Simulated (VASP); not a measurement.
# Ni in VASP: a series of runs

The runs below take Ni through single point, with B3LYP, PBE+D3(BJ), HSE06, PBEsol, r2SCAN.

All numbers are computed with VASP 6.6.1; they aren't measurements. Logs are shortened: lines on timing, memory, paths and dates and some standing lists are left out, and cuts for length are marked.

### Step 1. The cell of the first run

It takes space group P6_3/mmc (No. 194, hexagonal). The conventional cell has a = 2.448 Å, b = 2.448 Å, c = 4.073 Å, α = 90.00°, β = 90.00°, γ = 120.00°. Ni (site symmetry -6m2) has 12 Ni at 2.45 to 2.48 Å within 3.2 Å.

This isn't the form of Ni at room conditions, which is fcc.

### Step 2. Single point, B3LYP, collinear spin, ferromagnetic start

Contents of POSCAR:

```
Ni
1.0
    2.4480228978      0.0000000000      0.0000000000
   -1.2240114489      2.1200500186      0.0000000000
    0.0000000000      0.0000000000      4.0728075700
Ni
2
Direct
    0.6666666667      0.3333333333      0.7500000000
    0.3333333333      0.6666666667      0.2500000000
```

Contents of INCAR.step1:

```
ALGO = Normal
EDIFF = 1E-5
ENCUT = 520
GGA = PE
ISIF = 2
ISMEAR = -1
ISPIN = 2
KPAR = 2
LASPH = True
LCHARG = False
LMAXMIX = 4
LORBIT = 11
LREAL = False
LWAVE = True
MAGMOM = 1 1
NBANDS = 21
NELM = 150
PREC = Accurate
SIGMA = 0.05
```

Contents of INCAR.step2:

```
AEXX = 0.2
AGGAC = 0.81
AGGAX = 0.72
ALDAC = 0.19
ALGO = Normal
EDIFF = 1E-7
ENCUT = 520
GGA = B3
ISIF = 2
ISMEAR = -1
ISPIN = 2
ISTART = 1
KPAR = 2
LASPH = True
LCHARG = False
LHFCALC = True
LMAXMIX = 4
LORBIT = 11
LREAL = False
LWAVE = False
MAGMOM = 1 1
NBANDS = 21
NELM = 150
PREC = Accurate
PRECFOCK = Normal
SIGMA = 0.05
```

Contents of KPOINTS:

```
k-points
0
Gamma
  6 6 4
```

Potentials or basis: VASP PAW PBE potentials, release 64 (Ni).

Command:

```sh
$ cat potpaw_PBE.64/Ni/POTCAR > POTCAR
$ cp INCAR.step1 INCAR
$ mpirun -np 2 vasp_std > vasp.out
$ cp INCAR.step2 INCAR
$ mpirun -np 2 vasp_std > vasp.out
```

OUTCAR:

```text
AEXX = 0.2
   EDIFF = 1E-7
   ENCUT = 520
   GGA = B3
   ISIF = 2
   ISMEAR = -1
   ISPIN = 2
   ISTART = 1
   LASPH = True
   LHFCALC = True
   LORBIT = 11
   LREAL = False
   NELM = 150
   PREC = Accurate
   PRECFOCK = Normal

 ion  position               nearest neighbor table
   1  0.667  0.333  0.750-   2 2.48   2 2.48   2 2.48   2 2.48   2 2.48   2 2.48
   2  0.333  0.667  0.250-   1 2.48   1 2.48   1 2.48   1 2.48   1 2.48   1 2.48

  LATTYP: Found a hexagonal cell.
 ALAT       =     2.4480228978
 C/A-ratio  =     1.6637130207

  Lattice vectors:

 A1 = (   2.4480228978,   0.0000000000,   0.0000000000)
 A2 = (  -1.2240114489,   2.1200500186,   0.0000000000)
 A3 = (   0.0000000000,   0.0000000000,   4.0728075700)

Analysis of symmetry for initial positions (statically):
=====================================================================
 Subroutine PRICEL returns:
 Original cell was already a primitive cell.

 Routine SETGRP: Setting up the symmetry group for a
 hexagonal supercell.

 Subroutine GETGRP returns: Found 24 space group operations
 (whereof 12 operations were pure point group operations)
 out of a pool of 24 trial point group operations.

The static configuration has the point symmetry D_3d.
 The point group associated with its full space group is D_6h.

Analysis of symmetry for dynamics (positions and initial velocities):
=====================================================================
 Subroutine PRICEL returns:
 Original cell was already a primitive cell.

 Routine SETGRP: Setting up the symmetry group for a
 hexagonal supercell.

 Subroutine GETGRP returns: Found 24 space group operations
 (whereof 12 operations were pure point group operations)
 out of a pool of 24 trial point group operations.

The dynamic configuration has the point symmetry D_3d.
 The point group associated with its full space group is D_6h.

Analysis of structural, dynamic, and magnetic symmetry:
=====================================================================
 Subroutine PRICEL returns:
 Original cell was already a primitive cell.

 Routine SETGRP: Setting up the symmetry group for a
 hexagonal supercell.

 Subroutine GETGRP returns: Found 24 space group operations
 (whereof 12 operations were pure point group operations)
 out of a pool of 24 trial point group operations.

The overall configuration has the point symmetry D_3d.
 The point group associated with its full space group is D_6h.

 Subroutine INISYM returns: Found 24 space group operations
 (whereof 12 operations are pure point group operations),
 and found     1 'primitive' translations

----------------------------------------------------------------------------------------

                                     Primitive cell

  volume of cell :      21.1376

  direct lattice vectors                    reciprocal lattice vectors
     2.448022898  0.000000000  0.000000000     0.408492911  0.235843492  0.000000000
    -1.224011449  2.120050019  0.000000000     0.000000000  0.471686984  0.000000000
     0.000000000  0.000000000  4.072807570     0.000000000  0.000000000  0.245530873

  length of vectors
     2.448022898  2.448022898  4.072807570     0.471686984  0.471686984  0.245530873

  position of ions in fractional coordinates (direct lattice)
     0.666666667  0.333333333  0.750000000
     0.333333333  0.666666667  0.250000000

  ion indices of the primitive-cell ions
   primitive index   ion index
                 1           1
                 2           2

----------------------------------------------------------------------------------------

 KPOINTS: k-points

Automatic generation of k-mesh.
 Grid dimensions read from file:
 generate k-points for:    6    6    4

 Generating k-lattice:

  Cartesian coordinates                     Fractional coordinates (reciprocal lattice)
     0.068082152  0.039307249  0.000000000     0.166666667 -0.000000000  0.000000000
     0.000000000  0.078614497  0.000000000     0.000000000  0.166666667  0.000000000
     0.000000000  0.000000000  0.061382718     0.000000000  0.000000000  0.250000000

  Length of vectors
     0.078614497  0.078614497  0.061382718

  Shift w.r.t. Gamma in fractional coordinates (k-lattice)
     0.000000000  0.000000000  0.000000000

 Subroutine IBZKPT returns following result:
 ===========================================

 Found     21 irreducible k-points:

 Following reciprocal coordinates:
            Coordinates               Weight
  0.000000  0.000000  0.000000      1.000000
  0.166667 -0.000000  0.000000      6.000000
  0.333333 -0.000000  0.000000      6.000000
  0.500000 -0.000000  0.000000      3.000000
  0.166667  0.166667  0.000000      6.000000
  0.333333  0.166667  0.000000     12.000000
[... 13 lines left out ...]
  0.333333  0.166667  0.500000     12.000000
  0.333333  0.333333  0.500000      2.000000
   k-points           NKPTS =     21   k-points in BZ     NKDIM =    144   number of bands    NBANDS=     21
   number of dos      NEDOS =    301   number of ions     NIONS =      2
   total plane-waves  NPLWV =   9720
   dimension x,y,z NGX =    18 NGY =   18 NGZ =   30
   dimension x,y,z NGXF=    36 NGYF=   36 NGZF=   60
   ions per type =               2
   NGX,Y,Z   is equivalent  to a cutoff of  12.22, 12.22, 12.25 a.u.
   NGXF,Y,Z  is equivalent  to a cutoff of  24.45, 24.45, 24.49 a.u.
 SYSTEM =  unknown system
   PREC   = accura    normal or accurate (medium, high low for compatibility)
   ISTART =      1    job   : 0-new  1-cont  2-samecut
   ICHARG =      0    charge: 1-file 2-atom 10-const
   ISPIN  =      2    spin polarized calculation?
   LNONCOLLINEAR =      F non collinear calculations
   LSORBIT =      F    spin-orbit coupling
   LASPH  =      T    aspherical Exc in radial PAW
   ENCUT  =  520.0 eV  38.22 Ry    6.18 a.u.   4.55  4.55  7.57*2*pi/ulx,y,z
   NELM   =    150;   NELMIN=  2; NELMDL=  0     # of ELM steps
   EDIFF  = 0.1E-06   stopping-criterion for ELM
   LREAL  =      F    real-space projection
   EDIFFG = 0.1E-05   stopping-criterion for IOM
   NSW    =      0    number of steps for IOM
   IBRION =     -1    ionic relax: 0-MD 1-quasi-New 2-CG
   NFREE  =      0    steps in history (QN), initial steepest desc. (CG)
   ISIF   =      2    stress and relaxation
   ISYM   =      3    0-nonsym 1-usesym 2-fastsym
   POTIM  = 0.5000    time-step for ionic-motion
   TEBEG  =    0.0;   TEEND  =   0.0 temperature during run
   PSTRESS=    0.0 pullay stress
   NELECT =      20.0000    total number of electrons
   NUPDOWN=      -1.0000    fix difference up-down
   EMIN   =  10.00;   EMAX   =-10.00  energy-range for DOS
   EFERMI =   0.00;   METHOD = LEGACY
   ISMEAR =    -1;   SIGMA  =   0.05  broadening in eV -4-tet -1-fermi 0-gaus
   EFERMI_NEDOS =   21; number of points for ismear=-14 and -15
   IALGO  =     38    algorithm
   IMIX   =      1    mixing-type and parameters
     AMIX     =   0.40;   BMIX     =  1.00
     AMIX_MAG =   1.60;   BMIX_MAG =  1.00
  volume/ion in A,a.u.               =      10.57        71.32
  Fermi-wavevector in a.u.,A,eV,Ry     =   1.607187  3.037143 35.144518  2.583049
  Thomas-Fermi vector in A             =   2.703255
   LORBIT       =     11    0 simple, 1 ext, 2 COOP (PROOUT), +10 PAW based schemes
   GGA     = B3    functional components
   LHFCALC =     T    Hartree Fock is set to
   PRECFOCK=normal    Normal, Fast or Accurate (Low or Medium for compatibility)
   ENCUT4O =  -1.0   cutoff for four orbital integrals eV
   NKREDX  =     1    reduce k-point grid by
   NKREDY  =     1    reduce k-point grid by
   NKREDZ  =     1    reduce k-point grid by
   AEXX    =    0.2000 exact exchange contribution
   HFSCREEN=    0.0000 screening length (either q_TF or 0.3 A-1)
   HFSCREENC=   0.0000 screening length for correlation (either q_TF or 0.3 A-1)
   ENCUTFOCK=  -1.0 apply spherical cutoff to Coloumb kernel
   IVDW    =     0    specifies the selected vdW correction
   LEPSILON=     F    determine dielectric tensor
   LRPA    =     F    only Hartree local field effects (RPA)
 spin polarized calculation
  energy-cutoff  :      520.00
  volume of cell :       21.14
 maximum number of plane-waves:       592
  NGX = 14; NGY = 14; NGZ = 24

 number of electron      19.9999994 magnetization       1.3614878

 Free energy of the ion-electron system (eV)
  ---------------------------------------------------
  ext. energy  EPLUGINS =         0.00000000
  ---------------------------------------------------
  free energy    TOTEN  =       -11.48938844 eV

  energy without entropy =      -11.48761357  energy(sigma->0) =      -11.48850101

 E-fermi :   9.8596     XC(G=0): -10.6897

 val. band max:        9.4022620836   @ k =   0.3333   0.3333   0.5000
 cond. band min:      10.0211168911   @ k =   0.3333   0.1667   0.0000
 fundamental gap:      0.6188548076
 Fermi energy:         9.8596495927

 spin component 1

 k-point     1 :       0.0000    0.0000    0.0000
  band No.  band energies     occupation
      1      -0.3085      1.00000
      2       3.3413      1.00000
      3       5.6105      1.00000
      4       5.8411      1.00000
      5       5.8411      1.00000
      6       6.1151      1.00000
[... 477 lines left out ...]
      4       4.7762      1.00000
      5       5.6183      1.00000
      6       5.6183      1.00000
[... 13 lines left out ...]
     20      35.0817      0.00000
     21      39.1753      0.00000
 Fermi energy:         9.8596495927

 spin component 2

 k-point     1 :       0.0000    0.0000    0.0000
  band No.  band energies     occupation
      1      -0.5053      1.00000
      2       3.9480      1.00000
      3       6.7362      1.00000
      4       7.0246      1.00000
      5       7.0246      1.00000
      6       7.3371      1.00000
[... 478 lines left out ...]
      5       6.6005      1.00000
      6       6.6005      1.00000
[... 13 lines left out ...]
     20      35.1141      0.00000
     21      39.2361      0.00000

------------------------ aborting loop because EDIFF is reached ----------------------------------------

  FORCE on cell =-STRESS in cart. coord.  units (eV):
  Direction    XX          YY          ZZ          XY          YZ          ZX
  --------------------------------------------------------------------------------------
  -------------------------------------------------------------------------------------
  Total        1.4903461      1.4903461      0.6422966     -0.0000000      0.0000000      0.0000000
  in kB      112.9645699    112.9645699     48.6845019     -0.0000000      0.0000000      0.0000000
  external PRESSURE =      91.5378806 kB  Pullay stress =       0.0000000 kB

 VOLUME and BASIS-vectors are now :
 -----------------------------------------------------------------------------
  energy-cutoff  :      520.00
  volume of cell :       21.14
      direct lattice vectors                 reciprocal lattice vectors
     2.448022898  0.000000000  0.000000000     0.408492911  0.235843492  0.000000000
    -1.224011449  2.120050019  0.000000000     0.000000000  0.471686984  0.000000000
     0.000000000  0.000000000  4.072807570     0.000000000  0.000000000  0.245530873

 POSITION                                       TOTAL-FORCE (eV/Angst)
 -----------------------------------------------------------------------------------
      1.22401      0.70668      3.05461         0.000000      0.000000      0.000000
     -0.00000      1.41337      1.01820        -0.000000      0.000000     -0.000000
 -----------------------------------------------------------------------------------
    total drift:                                0.000000     -0.000000      0.000000

  FREE ENERGIE OF THE ION-ELECTRON SYSTEM (eV)
  ---------------------------------------------------
  free  energy   TOTEN  =       -11.4893884395 eV

  energy  without entropy=      -11.4876135720  energy(sigma->0) =      -11.48850101

 total charge

# of ion       s       p       d       tot
------------------------------------------
    1        0.499   0.485   8.456   9.441
    2        0.499   0.485   8.456   9.441
--------------------------------------------------
tot          0.999   0.970  16.913  18.881

 magnetization (x)

# of ion       s       p       d       tot
------------------------------------------
    1       -0.011  -0.052   0.764   0.701
    2       -0.011  -0.052   0.764   0.701
--------------------------------------------------
tot         -0.022  -0.104   1.527   1.401
```

Wall time 56 min (2 MPI ranks of Intel Xeon Platinum 8488C (Sapphire Rapids), shared host); peak memory 0.14 GiB.

Results:

* Free energy: -11.4894 eV
* Pressure: 9.2 GPa
* Net moment: 1.36 μB per cell
* Site moments: Ni +0.70 μB
* Valence electrons inside the program's atomic spheres: Ni 9.44

Stress tensor (GPa, compression positive):
```
11.30  0.00  0.00
 0.00 11.30  0.00
 0.00  0.00  4.87
```

Caveat: the k points lie up to 0.49 Å⁻¹ apart; the PAW data sets were made with another functional, which shifts forces and pressure a little.

### Step 3. Single point, PBE+D3(BJ), collinear spin, ferromagnetic start

Contents of INCAR:

```
PREC = Accurate ; ENCUT = 690
EDIFF = 1E-6 ; ISMEAR = -1
SIGMA = 0.05 ; LREAL = F
LASPH = T ; NELM = 200
ALGO = Normal ; ISIF = 2
LWAVE = F ; LCHARG = T
ISPIN = 2 ; MAGMOM = 1 1
LORBIT = 11 ; LMAXMIX = 4
GGA = PE ; IVDW = 12
LELF = T ; LVHAR = T
NBANDS = 29 ; GGA_COMPAT = F
```

Contents of KPOINTS:

```
Automatic mesh
0
Gamma
  12 12 7
```

Contents of POSCAR:

```
Ni
1.0
    2.4601840167      0.0000000000      0.0000000000
   -1.2300920083      2.1305818564      0.0000000000
    0.0000000000      0.0000000000      4.0293262665
Ni
2
Direct
    0.6666666667      0.3333333333      0.7500000000
    0.3333333333      0.6666666667      0.2500000000
```

Potentials or basis: VASP PAW PBE potentials, release 64 (Ni_sv_GW).

Command:

```sh
$ cat potpaw_PBE.64/Ni_sv_GW/POTCAR > POTCAR
$ mpirun -np 1 vasp_std > vasp.out
```

It took 2.4 min on 1 thread of Intel Xeon Platinum 8259CL at 2.50GHz (Skylake/Cascade Lake), shared host; peak memory 0.26 GiB.

Results (log left out):

```
Free energy                                           : -13.7442 eV
Pressure                                              : -1.1 GPa
Net moment                                            : 1.30 μB per cell
Site moments                                          : Ni +0.69 μB
Valence electrons inside the program's atomic spheres : Ni 16.37
Dispersion energy per atom                            : -0.477 eV
```

Levels at points of the mesh, in eV from the Fermi level:
Spin up:
```tsv
k point	band 15	band 16	band 17	band 18	band 19	band 20	band 21	band 22	band 23	band 24
(0.00, 0.00, 0.00)	-2.18	-1.75	-1.75	-0.76	-0.76	-0.51	5.75	22.61	24.78	24.78
(0.50, 0.00, 0.00)	-2.15	-0.65	-0.57	-0.52	1.13	3.06	9.41	9.98	12.52	13.52
```
Spin down:
| k point | band 15 | band 16 | band 17 | band 18 | band 19 | band 20 | band 21 | band 22 |
| --- | --- | --- | --- | --- | --- | --- | --- | --- |
| (0.00, 0.00, 0.00) | -1.46 | -1.06 | -1.06 | -0.57 | -0.01 | -0.01 | 6.18 | 22.47 |
| (0.50, 0.00, 0.00) | -1.45 | 0.16 | 0.19 | 0.29 | 1.64 | 3.46 | 9.54 | 10.10 |

(Part 1 of 2 ends here.)
